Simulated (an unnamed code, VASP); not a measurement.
# Hf4N in VASP and in the unnamed code

File INCAR:

```
PREC     = Accurate       # precision mode
ENCUT    = 520            # plane-wave cutoff, eV
EDIFF    = 1E-6           # SCF threshold, eV
ISMEAR   = 0              # smearing method
SIGMA    = 0.1            # smearing width, eV
LREAL    = False          # projectors in reciprocal space
LASPH    = True           # aspherical terms in the spheres
NELM     = 60             # most SCF steps
ALGO     = Normal         # electronic algorithm
ISIF     = 2              # what is computed and relaxed
LWAVE    = False          # write WAVECAR
LCHARG   = True           # write CHGCAR
GGA      = PE             # functional
LELF     = True           # ELF
LVHAR    = True         
NBANDS   = 30             # bands
```

File KPOINTS:

```
regular mesh
0
Gamma
  6 6 6
```

File POSCAR:

```
Hf4N
1.0
   -2.1633483000      2.1633483000      4.1212417700
    2.1633483000     -2.1633483000      4.1212417700
    2.1633483000      2.1633483000     -4.1212417700
Hf N
4 1
Direct
    0.7556089200      0.7556089200      0.0000000000
    0.5000000000      0.0000000000      0.5000000000
    0.0000000000      0.5000000000      0.5000000000
    0.2443910800      0.2443910800      0.0000000000
    0.0000000000      0.0000000000      0.0000000000
```

Input for the unnamed code:

```yaml
crystal:
  lattice:
    - [-2.1633483, 2.1633483, 4.12124177]
    - [2.1633483, -2.1633483, 4.12124177]
    - [2.1633483, 2.1633483, -4.12124177]
  atoms:
    - { symbol: Hf, position: [0.75560892, 0.75560892, 0.0] }
    - { symbol: Hf, position: [0.5, 0.0, 0.5] }
    - { symbol: Hf, position: [0.0, 0.5, 0.5] }
    - { symbol: Hf, position: [0.24439108, 0.24439108, 0.0] }
    - { symbol: "N", position: [0.0, 0.0, 0.0] }
basis:
  ecutwfc: 420
kpoints:
  mp_grid: { grid: [6, 6, 6] }
hamiltonian:
  xc: pbe
scf:
  occupations: { method: gaussian, width: 0.1 }
  lower_state_search: "off"
output:
  forces: true
  stress: true
  eigenvalues: true
```

Change from the starting cell: species swapped into the SnF4 type (I4/mmm, No. 139).

Alike in both runs: task single point; functional PBE; k mesh 6 × 6 × 6; occupations gaussian, width 0.1 eV; no spin polarisation.

|  | VASP | unnamed code |
| --- | --- | --- |
| version | VASP 6.6.1 | unnamed code |
| potentials or method | VASP PAW PBE potentials, release 64 (Hf_pv, N) | scalar-relativistic, plane waves, PAW |
| plane-wave cutoff (eV) | 520 | 420 |
| valence electrons in the cell | 45 | 109 |

```tsv
	VASP	unnamed code	unnamed code less VASP
gap on the k mesh at the Fermi level (eV)	none	none	-
rms of the force components (eV/Å)	0.796	0.820	+0.0241
```

Atom by atom the forces differ by 0.024 eV/Å (rms over components). A gap of «none» marks a metal or a gap that the smearing closes. VASP's potentials hold 45 valence electrons a cell and the unnamed code's 109, so a difference there can come from the potentials and not from the codes.

Spin-orbit coupling is off throughout.

Cost of the runs:

- unnamed code: 4.9 s of wall time on 1 thread of an Intel Xeon 6985P-C (Granite Rapids), started by `dft run input.yaml --threads 1 --pin off --max-ram 2560MiB --backend cpu --events-out ev --progress --plain --runs-dir out`.

Each run was timed once on a shared host, so it is rough. A time includes anything else that the run computed. The unnamed code was a development build. These times show the scale of the cost.
